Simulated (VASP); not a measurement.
# Ge (P6_3mc) in VASP: single point with PBEsol

Aim: the single point of Ge with PBEsol.

All numbers are computed with VASP 6.6.1; they aren't measurements. Logs are shortened: lines on timing, memory, paths and dates and some standing lists are left out, and cuts for length are marked.

## 1. The cell of the first run

Symmetry: P6_3mc, No. 186, hexagonal system. The conventional cell has a = 4.050 Å, b = 4.050 Å, c = 10.993 Å, α = 90.00°, β = 90.00°, γ = 120.00°. Ge (site symmetry 3m) has 3 Ge at 2.44 Å within 3.2 Å. Within 3.2 Å of Ge (site symmetry 3m) lie 3 Ge at 2.44 Å.

## 2. Single point, PBEsol

Contents of INCAR:

```
SYSTEM = Ge
ALGO = Normal
EDIFF = 1E-6
ENCUT = 500
GGA = PS
GGA_COMPAT = .False.
ISIF = 2
ISMEAR = 0
LASPH = .True.
LCHARG = .True.
LELF = .True.
LREAL = .False.
LVHAR = .True.
LWAVE = .False.
NBANDS = 36
NELM = 120
PREC = Accurate
SIGMA = 0.1
```

Contents of KPOINTS:

```
Automatic mesh
0
Gamma
  5 5 2
  0 0 0.5
```

Contents of POSCAR:

```
Ge
1.0
    4.0504000000      0.0000000000      0.0000000000
   -2.0252000000      3.5077500000      0.0000000000
    0.0000000000      0.0000000000     10.9933600000
Ge
4
Direct
    0.0000000000      0.0000000000      0.9774500000
    0.0000000000      0.0000000000      0.4774500000
    0.3333333333      0.6666666667      0.9148500000
    0.6666666667      0.3333333333      0.4148500000
```

Potentials or basis: VASP PAW PBE potentials, release 64 (Ge_d).

Run with:

```sh
cat potpaw_PBE.64/Ge_d/POTCAR > POTCAR
mpirun -np 1 vasp_std > vasp.out
```

OUTCAR:

```text
SYSTEM = Ge
   EDIFF = 1E-6
   ENCUT = 500
   GGA = PS
   ISIF = 2
   ISMEAR = 0
   LASPH = .True.
   LREAL = .False.
   NELM = 120
   PREC = Accurate

 ion  position               nearest neighbor table
   1  0.000  0.000  0.977-   3 2.44   3 2.44   3 2.44
   2  0.000  0.000  0.477-   4 2.44   4 2.44   4 2.44
   3  0.333  0.667  0.915-   1 2.44   1 2.44   1 2.44
   4  0.667  0.333  0.415-   2 2.44   2 2.44   2 2.44

  LATTYP: Found a hexagonal cell.
 ALAT       =     4.0504000000
 C/A-ratio  =     2.7141418132

  Lattice vectors:

 A1 = (   4.0504000000,   0.0000000000,   0.0000000000)
 A2 = (  -2.0252000000,   3.5077500000,   0.0000000000)
 A3 = (   0.0000000000,   0.0000000000,  10.9933600000)

Analysis of symmetry for initial positions (statically):
=====================================================================
 Subroutine PRICEL returns:
 Original cell was already a primitive cell.

 Routine SETGRP: Setting up the symmetry group for a
 hexagonal supercell.

 Subroutine GETGRP returns: Found 12 space group operations
 (whereof  6 operations were pure point group operations)
 out of a pool of 24 trial point group operations.

The static configuration has the point symmetry C_3v.
 The point group associated with its full space group is C_6v.

Analysis of symmetry for dynamics (positions and initial velocities):
=====================================================================
 Subroutine PRICEL returns:
 Original cell was already a primitive cell.

 Routine SETGRP: Setting up the symmetry group for a
 hexagonal supercell.

 Subroutine GETGRP returns: Found 12 space group operations
 (whereof  6 operations were pure point group operations)
 out of a pool of 24 trial point group operations.

The dynamic configuration has the point symmetry C_3v.
 The point group associated with its full space group is C_6v.

 Subroutine INISYM returns: Found 12 space group operations
 (whereof  6 operations are pure point group operations),
 and found     1 'primitive' translations

----------------------------------------------------------------------------------------

                                     Primitive cell

  volume of cell :     156.1914

  direct lattice vectors                    reciprocal lattice vectors
     4.050400000  0.000000000  0.000000000     0.246889196  0.142541515  0.000000000
    -2.025200000  3.507750000  0.000000000     0.000000000  0.285083030  0.000000000
     0.000000000  0.000000000 10.993360000     0.000000000  0.000000000  0.090964000

  length of vectors
     4.050400000  4.050400610 10.993360000     0.285083073  0.285083030  0.090964000

  position of ions in fractional coordinates (direct lattice)
     0.000000000  0.000000000  0.977450000
     0.000000000  0.000000000  0.477450000
     0.333333333  0.666666667  0.914850000
     0.666666667  0.333333333  0.414850000

  ion indices of the primitive-cell ions
   primitive index   ion index
                 1           1
                 2           2
                 3           3
                 4           4

----------------------------------------------------------------------------------------

 KPOINTS: Automatic mesh

Automatic generation of k-mesh.
 Grid dimensions read from file:
 generate k-points for:    5    5    2

 Generating k-lattice:

  Cartesian coordinates                     Fractional coordinates (reciprocal lattice)
     0.049377839  0.028508303  0.000000000     0.200000000  0.000000000  0.000000000
     0.000000000  0.057016606  0.000000000     0.000000000  0.200000000  0.000000000
     0.000000000  0.000000000  0.045482000     0.000000000  0.000000000  0.500000000

  Length of vectors
     0.057016615  0.057016606  0.045482000

  Shift w.r.t. Gamma in fractional coordinates (k-lattice)
     0.000000000  0.000000000  0.500000000

 Subroutine IBZKPT returns following result:
 ===========================================

 Found      5 irreducible k-points:

 Following reciprocal coordinates:
            Coordinates               Weight
  0.000000  0.000000  0.250000      2.000000
  0.200000 -0.000000  0.250000     12.000000
  0.400000  0.000000  0.250000     12.000000
  0.200000  0.200000  0.250000     12.000000
  0.400000  0.200000  0.250000     12.000000
   k-points           NKPTS =      5   k-points in BZ     NKDIM =      5   number of bands    NBANDS=     36
   number of dos      NEDOS =    301   number of ions     NIONS =      4
   total plane-waves  NPLWV =  72000
   dimension x,y,z NGX =    30 NGY =   30 NGZ =   80
   dimension x,y,z NGXF=    60 NGYF=   60 NGZF=  160
   ions per type =               4
   NGX,Y,Z   is equivalent  to a cutoff of  12.31, 12.31, 12.10 a.u.
   NGXF,Y,Z  is equivalent  to a cutoff of  24.63, 24.63, 24.20 a.u.
 SYSTEM =  Ge
   PREC   = accura    normal or accurate (medium, high low for compatibility)
   ISTART =      0    job   : 0-new  1-cont  2-samecut
   ICHARG =      2    charge: 1-file 2-atom 10-const
   ISPIN  =      1    spin polarized calculation?
   LNONCOLLINEAR =      F non collinear calculations
   LSORBIT =      F    spin-orbit coupling
   LASPH  =      T    aspherical Exc in radial PAW
   ENCUT  =  500.0 eV  36.75 Ry    6.06 a.u.   7.38  7.38 20.04*2*pi/ulx,y,z
   NELM   =    120;   NELMIN=  2; NELMDL= -5     # of ELM steps
   EDIFF  = 0.1E-05   stopping-criterion for ELM
   LREAL  =      F    real-space projection
   EDIFFG = 0.1E-04   stopping-criterion for IOM
   NSW    =      0    number of steps for IOM
   IBRION =     -1    ionic relax: 0-MD 1-quasi-New 2-CG
   NFREE  =      0    steps in history (QN), initial steepest desc. (CG)
   ISIF   =      2    stress and relaxation
   ISYM   =      2    0-nonsym 1-usesym 2-fastsym
   POTIM  = 0.5000    time-step for ionic-motion
   TEBEG  =    0.0;   TEEND  =   0.0 temperature during run
   PSTRESS=    0.0 pullay stress
   NELECT =      56.0000    total number of electrons
   NUPDOWN=      -1.0000    fix difference up-down
   EMIN   =  10.00;   EMAX   =-10.00  energy-range for DOS
   EFERMI =   0.00;   METHOD = LEGACY
   ISMEAR =     0;   SIGMA  =   0.10  broadening in eV -4-tet -1-fermi 0-gaus
   EFERMI_NEDOS =   21; number of points for ismear=-14 and -15
   IALGO  =     38    algorithm
   IMIX   =      4    mixing-type and parameters
     AMIX     =   0.40;   BMIX     =  1.00
     AMIX_MAG =   1.60;   BMIX_MAG =  1.00
  volume/ion in A,a.u.               =      39.05       263.51
  Fermi-wavevector in a.u.,A,eV,Ry     =   1.163015  2.197779 18.403281  1.352603
  Thomas-Fermi vector in A             =   2.299569
   LORBIT       =      0    0 simple, 1 ext, 2 COOP (PROOUT), +10 PAW based schemes
   GGA     = PS    functional components
   LHFCALC =     F    Hartree Fock is set to
   AEXX    =    0.0000 exact exchange contribution
   IVDW    =     0    specifies the selected vdW correction
   LEPSILON=     F    determine dielectric tensor
   LRPA    =     F    only Hartree local field effects (RPA)
 non-spin polarized calculation
 Gauss-broadening in eV      SIGMA  =   0.10
  energy-cutoff  :      500.00
  volume of cell :      156.19
 maximum number of plane-waves:      3994
 NGX is ok and might be reduce to    30

 number of electron      55.9999954 magnetization

 Free energy of the ion-electron system (eV)
  ---------------------------------------------------
  ext. energy  EPLUGINS =         0.00000000
  ---------------------------------------------------
  free energy    TOTEN  =       -17.36281377 eV

  energy without entropy =      -17.36281377  energy(sigma->0) =      -17.36281377

 E-fermi :   0.6944     XC(G=0):  -7.3109

 val. band max:        0.2861359967   @ k =   0.0000   0.0000   0.2500
 cond. band min:       1.0891205885   @ k =   0.0000   0.0000   0.2500
 fundamental gap:      0.8029845919
 Fermi energy:         0.6944405663

 k-point     1 :       0.0000    0.0000    0.2500
  band No.  band energies     occupation
      1     -23.7052      2.00000
      2     -23.7052      2.00000
      3     -23.7051      2.00000
      4     -23.7051      2.00000
      5     -23.6627      2.00000
      6     -23.6627      2.00000
[... 28 lines left out ...]
     35       4.5870      0.00000
     36       4.5870      0.00000

 k-point     2 :       0.2000   -0.0000    0.2500
  band No.  band energies     occupation
      1     -23.7202      2.00000
      2     -23.7201      2.00000
      3     -23.7151      2.00000
      4     -23.7151      2.00000
      5     -23.6844      2.00000
      6     -23.6844      2.00000
[... 28 lines left out ...]
     35       5.9311      0.00000
     36       5.9711      0.00000

 k-point     3 :       0.4000    0.0000    0.2500
  band No.  band energies     occupation
      1     -23.7250      2.00000
      2     -23.7249      2.00000
      3     -23.7224      2.00000
      4     -23.7224      2.00000
      5     -23.7067      2.00000
      6     -23.7066      2.00000
[... 28 lines left out ...]
     35       7.3522      0.00000
     36       7.6748      0.00000

 k-point     4 :       0.2000    0.2000    0.2500
  band No.  band energies     occupation
      1     -23.7309      2.00000
      2     -23.7309      2.00000
      3     -23.7220      2.00000
      4     -23.7220      2.00000
      5     -23.7007      2.00000
      6     -23.7006      2.00000
[... 28 lines left out ...]
     35       6.0809      0.00000
     36       6.2976      0.00000

 k-point     5 :       0.4000    0.2000    0.2500
  band No.  band energies     occupation
      1     -23.7393      2.00000
      2     -23.7393      2.00000
      3     -23.7179      2.00000
      4     -23.7179      2.00000
      5     -23.7142      2.00000
      6     -23.7142      2.00000
[... 28 lines left out ...]
     35       6.7195      0.00000
     36       7.0852      0.00000

------------------------ aborting loop because EDIFF is reached ----------------------------------------

  FORCE on cell =-STRESS in cart. coord.  units (eV):
  Direction    XX          YY          ZZ          XY          YZ          ZX
  --------------------------------------------------------------------------------------
  -------------------------------------------------------------------------------------
  Total       -1.9950232     -1.9950240     -0.7054496      0.0000000      0.0000000      0.0000000
  in kB      -20.4645185    -20.4645267     -7.2363500      0.0000000      0.0000000      0.0000000
  external PRESSURE =     -16.0551318 kB  Pullay stress =       0.0000000 kB

 VOLUME and BASIS-vectors are now :
 -----------------------------------------------------------------------------
  energy-cutoff  :      500.00
  volume of cell :      156.19
      direct lattice vectors                 reciprocal lattice vectors
     4.050400000  0.000000000  0.000000000     0.246889196  0.142541515  0.000000000
    -2.025200000  3.507750000  0.000000000     0.000000000  0.285083030  0.000000000
     0.000000000  0.000000000 10.993360000     0.000000000  0.000000000  0.090964000

 POSITION                                       TOTAL-FORCE (eV/Angst)
 -----------------------------------------------------------------------------------
      0.00000      0.00000     10.74546         0.000000      0.000000     -0.165049
      0.00000      0.00000      5.24878        -0.000000     -0.000000     -0.165049
     -0.00000      2.33850     10.05728        -0.000000      0.000000      0.165049
      2.02520      1.16925      4.56060         0.000000     -0.000000      0.165049
 -----------------------------------------------------------------------------------
    total drift:                               -0.000000     -0.000001     -0.005170

  FREE ENERGIE OF THE ION-ELECTRON SYSTEM (eV)
  ---------------------------------------------------
  free  energy   TOTEN  =       -17.3628137664 eV

  energy  without entropy=      -17.3628137656  energy(sigma->0) =      -17.36281377
```

It took 44 s on 1 thread of Intel Xeon 8481C, shared host; peak memory 0.24 GiB.

Results:

* Free energy: -17.3628 eV
* Pressure: -1.6 GPa
* Largest force: 0.165 eV/Å
* Band gap on the k mesh: 0.80 eV

Forces in eV/Å, atoms in the order of the input:
```
Ge   0.000  0.000 -0.165
Ge   0.000  0.000 -0.165
Ge   0.000  0.000  0.165
Ge   0.000  0.000  0.165
```

Caveat: the PAW data sets were made with another functional, which shifts forces and pressure a little; a shifted mesh leaves out Γ, where band edges can lie. A k mesh can miss the band edges.
